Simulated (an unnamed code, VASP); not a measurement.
# Si7Ge: VASP beside the unnamed code

```
Si Ge
1.0
     5.46797    0.00000    0.00000
     0.00000    5.46797    0.00000
     0.00000    0.00000    5.46797
Si Ge
7 1
Direct
  0.23934 0.23934 0.23934
  0.01961 0.50378 0.50378
  0.50378 0.50378 0.01961
  0.50378 0.01961 0.50378
  0.75102 0.27243 0.75102
  0.75102 0.75102 0.27243
  0.27243 0.75102 0.75102
  0.98416 0.98416 0.98416
```

Change from the starting cell: mode 4 (129.4 1/cm) frozen in, largest displacement -0.150 Å.

Alike in both runs: task single point; functional r2SCAN; k mesh 6 × 6 × 6; occupations gaussian, width 0.05 eV; no spin polarisation.

|  | VASP | unnamed code |
| --- | --- | --- |
| version | VASP 6.6.1 | unnamed code |
| potentials or method | VASP PAW PBE potentials, release 64 (Si, Ge_d) | scalar-relativistic, plane waves, PAW |
| plane-wave cutoff (eV) | 550 | 500 |
| valence electrons in the cell | 42 | 42 |

|  | VASP | unnamed code | unnamed code less VASP |
| --- | --- | --- | --- |
| gap on the k mesh at the Fermi level (eV) | 0.56 | 0.55 | -0.010 |
| least direct gap on the mesh (eV) | 0.56 | 0.55 | -0.010 |
| pressure (GPa) | -0.6 | -0.4 | +0.18 |
| traceless stress, the component that is largest in VASP (GPa) | -0.09 | -0.08 | +0.008 |
| rms of the force components (eV/Å) | 0.169 | 0.168 | -0.0006 |

VASP's potentials were made for PBE, not for r2SCAN. Atom by atom the forces differ by 0.007 eV/Å (rms over components). With one functional, cell and mesh, what is left measures potentials, basis and numerics.

Run times:

|  | VASP | unnamed code |
| --- | --- | --- |
| wall time | not given | 15 s |
| run on | 1 core | 2 threads |
| processor | virtual AMD Turin | Arm Neoverse V2 |
| launch command | `mpirun -np 1 vasp_std > vasp.out` | `dft run input.yaml --threads 2 --pin off --max-ram 5120MiB --backend cpu --events-out ev --progress --plain --runs-dir out` |

Each time is that of a single run on a host shared with other jobs, which can slow it. A time includes anything else that the run computed. The unnamed code was a development build.
